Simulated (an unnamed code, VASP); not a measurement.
TiTe2 in VASP and in the unnamed code

```
Ti Te
1.0
     4.97188    0.00000    0.00000
    -2.48594    4.30578    0.00000
     0.00000    0.00000    9.36437
Ti Te
2 4
Direct
  0.00000 0.00000 0.37148
  0.00000 0.00000 0.62852
  0.66667 0.33333 0.00000
  0.66667 0.33333 0.32320
  0.66667 0.33333 0.67680
  0.00000 0.00000 0.00000
```

Alike in both runs: functional PBE; k mesh 12 × 12 × 4; occupations gaussian, width 0.1 eV; collinear spin.

The unnamed code relaxed the structure, and its values are those at the end. VASP's run is a single point on that final structure, the one shown.

|  | VASP | unnamed code |
| --- | --- | --- |
| version | VASP 6.6.1 | unnamed code |
| potentials or method | VASP PAW PBE potentials, release 64 (Ti_sv, Te) | scalar-relativistic, plane waves, PAW |
| plane-wave cutoff (eV) | 520 | 420 |
| valence electrons in the cell | 48 | 88 |

VASP gave:

- gap on the k mesh at the Fermi level (eV): none
- pressure (GPa): 0.0
- rms of the force components (eV/Å): 0.016
- net moment per atom (μB): 0.39
- size of the moment on the site where the two differ most (μB): 0.96

Task: Estimate the unnamed code's values.

Result: gap on the k mesh at the Fermi level (eV): none; pressure (GPa): 0.0; rms of the force components (eV/Å): 0.003; net moment per atom (μB): 0.39; size of the moment on the site where the two differ most (μB): 0.82.

Site moments also hang on the region over which each program counts them. A gap of «none» marks a metal or a gap that the smearing closes. With one functional, cell and mesh, what is left measures potentials, basis and numerics. VASP's potentials hold 48 valence electrons a cell and the unnamed code's 88, so a difference there can come from the potentials and not from the codes.

Spin-orbit coupling is off throughout.

Cost of the runs:

|  | VASP | unnamed code |
| --- | --- | --- |
| wall time | not given | 8.5 min |
| run on | 4 cores (one MPI rank each) | 1 thread |
| processor | virtual AMD Turin | Intel Xeon 6975P-C (Granite Rapids) |
| launch command | `mpirun -np 4 vasp_std > vasp.out` | `dft run input.yaml --threads 1 --pin off --max-ram 2560MiB --backend cpu --events-out ev --progress --plain --runs-dir out` |

Each time is that of a single run on a shared host, so it is rough. The unnamed code's time covers its whole relaxation, of 6 steps. The unnamed code was a development build. These times show the scale of the cost.
